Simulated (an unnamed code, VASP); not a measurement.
One calculation of AlGeIr3, two programs

The input INCAR:

```
SYSTEM = AlGeIr3
PREC = Accurate
ENCUT = 520
EDIFF = 1E-7
ISMEAR = 0
SIGMA = 0.1
LREAL = .FALSE.
LASPH = .TRUE.
NELM = 150
ALGO = Normal
ISIF = 2
LWAVE = .FALSE.
LCHARG = .FALSE.
ISPIN = 2
MAGMOM = 0 0 1 1 1
LORBIT = 11
LMAXMIX = 4
GGA = PE
NBANDS = 34
```

The input KPOINTS:

```
regular mesh
0
G
  6 6 4
  0 0 0
```

File POSCAR:

```
AlGeIr3
1.0
    5.1481307079      0.0000000000      0.0000000000
   -2.5740653539      4.4584119750      0.0000000000
    0.0000000000      0.0000000000      5.0495792248
Al Ge Ir
1 1 3
Direct
    0.0000000000      0.0000000000      0.0000000000
    0.0000000000      0.0000000000      0.5000000000
    0.5000000000      0.0000000000      0.5000000000
    0.0000000000      0.5000000000      0.5000000000
    0.5000000000      0.5000000000      0.5000000000
```

Input for the unnamed code:

```yaml
crystal:
  lattice:
    - [5.1481307079, 0.0, 0.0]
    - [-2.5740653539, 4.458411975, 0.0]
    - [0.0, 0.0, 5.0495792248]
  atoms:
    - { symbol: Al, position: [0.0, 0.0, 0.0] }
    - { symbol: Ge, position: [0.0, 0.0, 0.5] }
    - { symbol: Ir, position: [0.5, 0.0, 0.5], spin: 1.0 }
    - { symbol: Ir, position: [0.0, 0.5, 0.5], spin: 1.0 }
    - { symbol: Ir, position: [0.5, 0.5, 0.5], spin: 1.0 }
basis:
  ecutwfc: 420
kpoints:
  mp_grid: { grid: [6, 6, 4] }
hamiltonian:
  xc: pbe
scf:
  occupations: { method: gaussian, width: 0.1 }
  lower_state_search: "off"
output:
  forces: true
  stress: true
  eigenvalues: true
  populations: true
magnetization:
  spin_polarized: true
```

Alike in both runs: task single point; functional PBE; k mesh 6 × 6 × 4; occupations gaussian, width 0.1 eV; collinear spin.

|  | VASP | unnamed code |
| --- | --- | --- |
| version | VASP 6.6.1 | unnamed code |
| potentials or method | VASP PAW PBE potentials, release 64 (Al, Ge_d, Ir) | scalar-relativistic, plane waves, PAW |
| plane-wave cutoff (eV) | 520 | 420 |
| valence electrons in the cell | 44 | 68 |

The unnamed code gave:

- gap on the k mesh at the Fermi level (eV): none
- pressure (GPa): -0.1
- traceless stress, the component that is largest in VASP (GPa): -0.03
- net moment per atom (μB): 0.22
- size of the moment on the site where the two differ most (μB): 0.30

Which values does VASP return?

gap on the k mesh at the Fermi level (eV): none; pressure (GPa): 0.1; traceless stress, the component that is largest in VASP (GPa): -0.22; net moment per atom (μB): 0.20; size of the moment on the site where the two differ most (μB): 0.31.

Site moments also hang on the region over which each program counts them. A gap of «none» marks a metal or a gap that the smearing closes. VASP's potentials hold 44 valence electrons a cell and the unnamed code's 68, so a difference there can come from the potentials and not from the codes.

Neither program's run includes spin-orbit coupling.

How long it took:

|  | unnamed code | VASP |
| --- | --- | --- |
| wall time | 11 s | not given |
| run on | 1 thread | 1 core |
| processor | Intel Xeon Gold 6455B (Sapphire Rapids) | AMD EPYC 7R13 (Zen 3) |
| launch command | `dft run input.yaml --threads 1 --pin off --max-ram 2560MiB --backend cpu --events-out ev --progress --plain --runs-dir out` | `mpirun -np 1 vasp_std > vasp.out` |

Each time is that of a single run on a host shared with other jobs, which can slow it. A run may also have computed things that aren't shown. The unnamed code was a development build.
